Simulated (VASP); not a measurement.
A run of VASP 6.6.1 is set up as follows.

Contents of INCAR:

```
SYSTEM = NbAg3Te3
PREC = Accurate ; ENCUT = 500
EDIFF = 1E-6 ; ISMEAR = 0
SIGMA = 0.2 ; LREAL = .FALSE.
LASPH = .TRUE. ; NELM = 120
ALGO = Normal ; ISIF = 2
LWAVE = .FALSE. ; LCHARG = .FALSE.
GGA = PE ; NBANDS = 41
GGA_COMPAT = .FALSE.
```

File KPOINTS:

```
Automatic mesh
0
G
  3 3 3
  0 0 0
```

File POSCAR:

```
NbAg3Te3
1.0
    2.7906752402      1.6111971011      5.8192987180
   -2.7906752402      1.6111971011      5.8192987180
    0.0000000000     -3.2223942022      5.8192987180
Nb Ag Te
1 3 3
Direct
    0.0000000000      0.0000000000      0.0000000000
    0.0000000000      0.0000000000      0.5000000000
    0.5000000000      0.0000000000      0.0000000000
    0.0000000000      0.5000000000      0.0000000000
    0.5000000000      0.5000000000      0.5000000000
    0.6828987099      0.6828987099      0.6828987099
    0.3171012901      0.3171012901      0.3171012901
```

Potentials or basis: VASP PAW PBE potentials, release 64 (Nb_sv, Ag, Te).

Launch:

```bash
$ cat potpaw_PBE.64/Nb_sv/POTCAR potpaw_PBE.64/Ag/POTCAR potpaw_PBE.64/Te/POTCAR > POTCAR
$ mpirun -np 1 vasp_std > vasp.out
```

(1) What does it give for the largest force?

(2) Estimate the band gap on the k mesh.

Results:

(1) 0.018 eV/Å.

(2) zero (bands 32 and 33 overlap by 0.44 eV).

Caveat: the k points lie up to 0.45 Å⁻¹ apart; spin-orbit coupling is left out, which moves the levels of the heavy elements.

Timing: the PBE single point behind this (7 atoms in its input) took 78 s of wall time on one MPI rank of Intel Xeon 8481C. The host was shared, so the time is rough.
